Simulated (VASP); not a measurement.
# Sc in VASP: single point with PBEsol+D3(BJ)

Aim: the single point of Sc with PBEsol+D3(BJ).

Everything below comes from runs of VASP 6.6.1. Logs are shortened: lines on timing, memory, paths and dates and some standing lists are left out, and cuts for length are marked.

### 1 The cell of the first run

The cell holds a slab with vacuum, 4 atoms: a = 3.124 Å, b = 3.124 Å, c = 27.552 Å, α = 90.00°, β = 90.00°, γ = 120.00°.

### 2 Single point, PBEsol+D3(BJ)

INCAR

```
SYSTEM = Sc
ALGO     = Normal         ! electronic algorithm
DIPOL    = 0.5 0.5 0.393
EDIFF    = 1E-6           ! SCF threshold, eV
ENCUT    = 400            ! plane-wave cutoff, eV
GGA      = PS             ! functional
GGA_COMPAT= .FALSE.      
IDIPOL   = 3            
ISIF     = 2              ! what is computed and relaxed
ISMEAR   = 1              ! smearing method
IVDW     = 12             ! dispersion correction
LASPH    = .TRUE.         ! aspherical terms in the spheres
LCHARG   = .FALSE.        ! write CHGCAR
LDIPOL   = .TRUE.       
LREAL    = .FALSE.        ! projectors in reciprocal space
LWAVE    = .FALSE.        ! write WAVECAR
NBANDS   = 30             ! bands
NELM     = 120            ! most SCF steps
NELMDL   = -8           
PREC     = Accurate       ! precision mode
SIGMA    = 0.1            ! smearing width, eV
```

KPOINTS

```
k-points
0
G
  12 12 1
  0 0 0
```

POSCAR

```
Sc
1.0
    3.1238469550      0.0000000000      0.0000000000
   -1.5619234775      2.7053308205      0.0000000000
    0.0000000000      0.0000000000     27.5515292642
Sc
4
Direct
    0.6666666667      0.3333333333      0.2540693815
    0.3333333333      0.6666666667      0.3463841004
    0.6666666667      0.3333333333      0.4393002434
    0.3333333333      0.6666666667      0.5315348882
```

Potentials or basis: VASP PAW PBE potentials, release 64 (Sc_sv).

The run is started by

```sh
$ cat potpaw_PBE.64/Sc_sv/POTCAR > POTCAR
$ mpirun -np 1 vasp_std > vasp.out
```

OUTCAR:

```text
SYSTEM = Sc
   EDIFF = 1E-6
   ENCUT = 400
   GGA = PS
   ISIF = 2
   ISMEAR = 1
   IVDW = 12
   LASPH = .TRUE.
   LREAL = .FALSE.
   NELM = 120
   NELMDL = -8
   PREC = Accurate
 IVDW          = 12

 ion  position               nearest neighbor table
   1  0.667  0.333  0.254-   2 3.12   2 3.12   2 3.12
   2  0.333  0.667  0.346-   1 3.12   1 3.12   1 3.12   3 3.13   3 3.13   3 3.13
   3  0.667  0.333  0.439-   4 3.12   4 3.12   4 3.12   2 3.13   2 3.13   2 3.13
   4  0.333  0.667  0.532-   3 3.12   3 3.12   3 3.12

  LATTYP: Found a hexagonal cell.
 ALAT       =     3.1238469550
 C/A-ratio  =     8.8197436242

  Lattice vectors:

 A1 = (   3.1238469550,   0.0000000000,   0.0000000000)
 A2 = (  -1.5619234775,   2.7053308205,   0.0000000000)
 A3 = (   0.0000000000,   0.0000000000,  27.5515292642)

Analysis of symmetry for initial positions (statically):
=====================================================================
 Subroutine PRICEL returns:
 Original cell was already a primitive cell.

 Routine SETGRP: Setting up the symmetry group for a
 hexagonal supercell.

 Subroutine GETGRP returns: Found  6 space group operations
 (whereof  6 operations were pure point group operations)
 out of a pool of 24 trial point group operations.

The static configuration has the point symmetry C_3v.

Analysis of symmetry for dynamics (positions and initial velocities):
=====================================================================
 Subroutine PRICEL returns:
 Original cell was already a primitive cell.

 Routine SETGRP: Setting up the symmetry group for a
 hexagonal supercell.

 Subroutine GETGRP returns: Found  6 space group operations
 (whereof  6 operations were pure point group operations)
 out of a pool of 24 trial point group operations.

The dynamic configuration has the point symmetry C_3v.

 Subroutine INISYM returns: Found  6 space group operations
 (whereof  6 operations are pure point group operations),
 and found     1 'primitive' translations

----------------------------------------------------------------------------------------

                                     Primitive cell

  volume of cell :     232.8391

  direct lattice vectors                    reciprocal lattice vectors
     3.123846955  0.000000000  0.000000000     0.320118115  0.184820280  0.000000000
    -1.561923477  2.705330820  0.000000000     0.000000000  0.369640560  0.000000000
     0.000000000  0.000000000 27.551529264     0.000000000  0.000000000  0.036295626

  length of vectors
     3.123846955  3.123846955 27.551529264     0.369640560  0.369640560  0.036295626

  position of ions in fractional coordinates (direct lattice)
     0.666666667  0.333333333  0.254069382
     0.333333333  0.666666667  0.346384100
     0.666666667  0.333333333  0.439300243
     0.333333333  0.666666667  0.531534888

  ion indices of the primitive-cell ions
   primitive index   ion index
                 1           1
                 2           2
                 3           3
                 4           4

----------------------------------------------------------------------------------------

 KPOINTS: k-points

Automatic generation of k-mesh.
 Grid dimensions read from file:
 generate k-points for:   12   12    1

 Generating k-lattice:

  Cartesian coordinates                     Fractional coordinates (reciprocal lattice)
     0.026676510  0.015401690  0.000000000     0.083333333  0.000000000  0.000000000
     0.000000000  0.030803380  0.000000000     0.000000000  0.083333333  0.000000000
     0.000000000  0.000000000  0.036295626     0.000000000  0.000000000  1.000000000

  Length of vectors
     0.030803380  0.030803380  0.036295626

  Shift w.r.t. Gamma in fractional coordinates (k-lattice)
     0.000000000  0.000000000  0.000000000

 Subroutine IBZKPT returns following result:
 ===========================================

 Found     19 irreducible k-points:

 Following reciprocal coordinates:
            Coordinates               Weight
  0.000000  0.000000  0.000000      1.000000
  0.083333 -0.000000  0.000000      6.000000
  0.166667  0.000000  0.000000      6.000000
  0.250000  0.000000  0.000000      6.000000
  0.333333  0.000000  0.000000      6.000000
  0.416667  0.000000  0.000000      6.000000
[... 11 lines left out ...]
  0.333333  0.250000  0.000000     12.000000
  0.333333  0.333333  0.000000      2.000000
   k-points           NKPTS =     19   k-points in BZ     NKDIM =     19   number of bands    NBANDS=     30
   number of dos      NEDOS =    301   number of ions     NIONS =      4
   total plane-waves  NPLWV =  72000
   dimension x,y,z NGX =    20 NGY =   20 NGZ =  180
   dimension x,y,z NGXF=    40 NGYF=   40 NGZF=  360
   ions per type =               4
   NGX,Y,Z   is equivalent  to a cutoff of  10.64, 10.64, 10.86 a.u.
   NGXF,Y,Z  is equivalent  to a cutoff of  21.29, 21.29, 21.72 a.u.
 SYSTEM =  Sc
   PREC   = accura    normal or accurate (medium, high low for compatibility)
   ISTART =      0    job   : 0-new  1-cont  2-samecut
   ICHARG =      2    charge: 1-file 2-atom 10-const
   ISPIN  =      1    spin polarized calculation?
   LNONCOLLINEAR =      F non collinear calculations
   LSORBIT =      F    spin-orbit coupling
   LASPH  =      T    aspherical Exc in radial PAW
   ENCUT  =  400.0 eV  29.40 Ry    5.42 a.u.   5.09  5.09 44.93*2*pi/ulx,y,z
   NELM   =    120;   NELMIN=  2; NELMDL= -8     # of ELM steps
   EDIFF  = 0.1E-05   stopping-criterion for ELM
   LREAL  =      F    real-space projection
   EDIFFG = 0.1E-04   stopping-criterion for IOM
   NSW    =      0    number of steps for IOM
   IBRION =     -1    ionic relax: 0-MD 1-quasi-New 2-CG
   NFREE  =      0    steps in history (QN), initial steepest desc. (CG)
   ISIF   =      2    stress and relaxation
   ISYM   =      2    0-nonsym 1-usesym 2-fastsym
   POTIM  = 0.5000    time-step for ionic-motion
   TEBEG  =    0.0;   TEEND  =   0.0 temperature during run
   PSTRESS=    0.0 pullay stress
   NELECT =      44.0000    total number of electrons
   NUPDOWN=      -1.0000    fix difference up-down
   EMIN   =  10.00;   EMAX   =-10.00  energy-range for DOS
   EFERMI =   0.00;   METHOD = LEGACY
   ISMEAR =     1;   SIGMA  =   0.10  broadening in eV -4-tet -1-fermi 0-gaus
   EFERMI_NEDOS =   21; number of points for ismear=-14 and -15
   IALGO  =     38    algorithm
   IMIX   =      4    mixing-type and parameters
     AMIX     =   0.40;   BMIX     =  1.00
     AMIX_MAG =   1.60;   BMIX_MAG =  1.00
  volume/ion in A,a.u.               =      58.21       392.82
  Fermi-wavevector in a.u.,A,eV,Ry     =   0.939450  1.775304 12.008049  0.882567
  Thomas-Fermi vector in A             =   2.066764
   LORBIT       =      0    0 simple, 1 ext, 2 COOP (PROOUT), +10 PAW based schemes
   GGA     = PS    functional components
   LHFCALC =     F    Hartree Fock is set to
   AEXX    =    0.0000 exact exchange contribution
   IVDW    =    12    specifies the selected vdW correction
   LEPSILON=     F    determine dielectric tensor
   LRPA    =     F    only Hartree local field effects (RPA)
 non-spin polarized calculation
 Methfessel and Paxton  Order N= 1 SIGMA  =   0.10
  energy-cutoff  :      400.00
  volume of cell :      232.84
 maximum number of plane-waves:      4257
   NGX = 11   NGY = 11   NGZ = 89

 dipolmoment           0.000000      0.000000      0.000126 electrons x Angstroem

 number of electron      43.9999991 magnetization

 dipolmoment           0.000000      0.000000     -0.000100 electrons x Angstroem

 Free energy of the ion-electron system (eV)
  ---------------------------------------------------
  ext. energy  EPLUGINS =         0.00000000
  ---------------------------------------------------
  free energy    TOTEN  =       -24.71135246 eV

  energy without entropy =      -24.70561804  energy(sigma->0) =      -24.70944099

 E-fermi :  -0.5706     XC(G=0):  -4.6304

 val. band max:       -0.5852963604   @ k =   0.1667   0.0833   0.0000
 cond. band min:      -0.5683365286   @ k =   0.3333   0.0833   0.0000
 fundamental gap:      0.0169598318
 Fermi energy:        -0.5706019310

 k-point     1 :       0.0000    0.0000    0.0000
  band No.  band energies     occupation
      1     -49.8419      2.00000
      2     -49.8398      2.00000
      3     -49.3265      2.00000
      4     -49.2746      2.00000
      5     -28.6824      2.00000
      6     -28.6632      2.00000
[... 22 lines left out ...]
     29       1.0518     -0.00000
     30       1.2626     -0.00000

 k-point     2 :       0.0833   -0.0000    0.0000
  band No.  band energies     occupation
      1     -49.8371      2.00000
      2     -49.8350      2.00000
      3     -49.3211      2.00000
      4     -49.2707      2.00000
      5     -28.6748      2.00000
      6     -28.6576      2.00000
[... 22 lines left out ...]
     29       1.1617     -0.00000
     30       1.1773     -0.00000

 k-point     3 :       0.1667    0.0000    0.0000
  band No.  band energies     occupation
      1     -49.8242      2.00000
      2     -49.8221      2.00000
      3     -49.3061      2.00000
      4     -49.2604      2.00000
      5     -28.6544      2.00000
      6     -28.6428      2.00000
[... 22 lines left out ...]
     29       1.3565     -0.00000
     30       1.4322      0.00000

 k-point     4 :       0.2500    0.0000    0.0000
  band No.  band energies     occupation
      1     -49.8066      2.00000
      2     -49.8045      2.00000
      3     -49.2853      2.00000
      4     -49.2467      2.00000
      5     -28.6287      2.00000
      6     -28.6239      2.00000
[... 451 lines left out ...]
     29       0.8683     -0.00000
     30       1.4635      0.00000

 k-point    18 :       0.3333    0.2500    0.0000
  band No.  band energies     occupation
      1     -49.7645      2.00000
      2     -49.7624      2.00000
      3     -49.2293      2.00000
      4     -49.2202      2.00000
      5     -28.7055      2.00000
      6     -28.7036      2.00000
[... 22 lines left out ...]
     29       0.5691     -0.00000
     30       1.6421      0.00000

 k-point    19 :       0.3333    0.3333    0.0000
  band No.  band energies     occupation
      1     -49.7621      2.00000
      2     -49.7600      2.00000
      3     -49.2236      2.00000
      4     -49.2213      2.00000
      5     -28.6517      2.00000
      6     -28.6500      2.00000
[... 22 lines left out ...]
     29       0.3313     -0.00000
     30       1.7286      0.00000

------------------------ aborting loop because EDIFF is reached ----------------------------------------

 vacuum level on the upper side and lower side of the slab       (xc-potential included)        -0.187        -0.183

 Edisp (eV)   -1.32271

 E8    (eV) :    -0.9600

  FORCE on cell =-STRESS in cart. coord.  units (eV):
  Direction    XX          YY          ZZ          XY          YZ          ZX
  --------------------------------------------------------------------------------------
  -------------------------------------------------------------------------------------
  Total       1.38641     1.38641     0.01186    -0.00000     0.00000     0.00000
  in kB       9.53999     9.53999     0.08164    -0.00000     0.00000     0.00000
  external pressure =        6.39 kB  Pullay stress =        0.00 kB

 VOLUME and BASIS-vectors are now :
 -----------------------------------------------------------------------------
  energy-cutoff  :      400.00
  volume of cell :      232.84
      direct lattice vectors                 reciprocal lattice vectors
     3.123846955  0.000000000  0.000000000     0.320118115  0.184820280  0.000000000
    -1.561923477  2.705330820  0.000000000     0.000000000  0.369640560  0.000000000
     0.000000000  0.000000000 27.551529264     0.000000000  0.000000000  0.036295626

 POSITION                                       TOTAL-FORCE (eV/Angst)
 -----------------------------------------------------------------------------------
      1.56192      0.90178      7.00000         0.000000     -0.000000      0.008835
     -0.00000      1.80355      9.54341        -0.000000      0.000000     -0.058616
      1.56192      0.90178     12.10339         0.000000      0.000000      0.054384
     -0.00000      1.80355     14.64460        -0.000000      0.000000     -0.004603
 -----------------------------------------------------------------------------------
    total drift:                                0.000000      0.000000     -0.000254

  FREE ENERGIE OF THE ION-ELECTRON SYSTEM (eV)
  ---------------------------------------------------
  free  energy   TOTEN  =       -26.0340669196 eV

  energy  without entropy=      -26.0283324955  energy(sigma->0) =      -26.03215544

 vacuum level on the upper side and lower side of the slab         3.012         3.016
```

Wall time 4.7 min (1 thread of Intel Xeon (Emerald Rapids), shared host); peak memory 0.29 GiB.

Results:

| Quantity | Value |
| --- | --- |
| Free energy | -26.0341 eV |
| Largest force | 0.059 eV/Å |
| Band gap on the k mesh | zero (bands 22 and 23 overlap by 0.16 eV) |
| Dispersion energy per atom | -0.331 eV |

Forces in eV/Å, atoms in the order of the input:
```
Sc   0.000  0.000  0.009
Sc   0.000  0.000 -0.059
Sc   0.000  0.000  0.054
Sc   0.000  0.000 -0.005
```

Caveat: the PAW data sets were made with another functional, which shifts forces and pressure a little.
